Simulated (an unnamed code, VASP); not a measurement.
**Two plane-wave programs on Ge**

File POSCAR:

```
Ge
1.0
    0.0000000000      2.9702085000      2.8287700000
    2.9702085000      0.0000000000      2.8287700000
    2.9702085000      2.9702085000      0.0000000000
Ge
2
Direct
    0.5000000000      0.5000000000      0.5000000000
    0.7500000000      0.7500000000      0.7500000000
```

Contents of INCAR.step1:

```
PREC     = Accurate       # precision mode
ENCUT    = 520            # plane-wave cutoff, eV
ISMEAR   = 0              # smearing method
SIGMA    = 0.05           # smearing width, eV
LREAL    = F              # projectors in reciprocal space
LASPH    = T              # aspherical terms in the spheres
NELM     = 100            # most SCF steps
NBANDS   = 21             # bands
GGA      = PE             # functional
ALGO     = Normal         # electronic algorithm
EDIFF    = 1E-4           # SCF threshold, eV
LWAVE    = T              # write WAVECAR
LCHARG   = F              # write CHGCAR
```

Contents of INCAR.step2:

```
PREC     = Accurate       # precision mode
ENCUT    = 520            # plane-wave cutoff, eV
EDIFF    = 1E-6           # SCF threshold, eV
ISMEAR   = 0              # smearing method
SIGMA    = 0.05           # smearing width, eV
LREAL    = F              # projectors in reciprocal space
LASPH    = T              # aspherical terms in the spheres
NELM     = 100            # most SCF steps
ALGO     = Normal         # electronic algorithm
ISIF     = 2              # what is computed and relaxed
LWAVE    = F              # write WAVECAR
LCHARG   = F              # write CHGCAR
METAGGA  = R2SCAN         # meta-GGA
LMIXTAU  = T            
NBANDS   = 21             # bands
ISTART   = 1
```

The input KPOINTS:

```
regular mesh
0
Gamma
  10 10 10
```

Input for the unnamed code:

```yaml
crystal:
  lattice:
    - [0.0, 2.9702085, 2.82877]
    - [2.9702085, 0.0, 2.82877]
    - [2.9702085, 2.9702085, 0.0]
  atoms:
    - { symbol: Ge, position: [0.5, 0.5, 0.5] }
    - { symbol: Ge, position: [0.75, 0.75, 0.75] }
basis:
  ecutwfc: 500
kpoints:
  mp_grid: { grid: [10, 10, 10] }
hamiltonian:
  xc: r2scan
scf:
  occupations: { method: gaussian, width: 0.05 }
output:
  forces: true
  stress: true
  eigenvalues: true
```

Change from the starting cell: strain +0.050 along x and y, +0.000 along z, atoms carried along.

Alike in both runs: task single point; functional r2SCAN; k mesh 10 × 10 × 10; occupations gaussian, width 0.05 eV; no spin polarisation.

|  | VASP | unnamed code |
| --- | --- | --- |
| version | VASP 6.6.1 | unnamed code |
| potentials or method | VASP PAW PBE potentials, release 64 (Ge_d) | scalar-relativistic, plane waves, PAW |
| plane-wave cutoff (eV) | 520 | 500 |
| valence electrons in the cell | 28 | 28 |

The unnamed code gave:

```
gap on the k mesh at the Fermi level (eV)                     : 0.20
least direct gap on the mesh (eV)                             : 0.36
pressure (GPa)                                                : -5.1
traceless stress, the component that is largest in VASP (GPa) : 2.25
```

Problem. Estimate VASP's values.

Solution. gap on the k mesh at the Fermi level (eV): 0.19; least direct gap on the mesh (eV): 0.35; pressure (GPa): -5.0; traceless stress, the component that is largest in VASP (GPa): 2.23.

VASP's potentials were made for PBE, not for r2SCAN.

How long it took:

- unnamed code: 6.3 s of wall time on 1 thread of an Intel Xeon 6975P-C (Granite Rapids), started by `dft run input.yaml --threads 1 --pin off --max-ram 2560MiB --backend cpu --events-out ev --progress --plain --runs-dir out`.

Each run was timed once on a shared host, so it is rough. A time includes anything else that the run computed. The unnamed code was a development build.
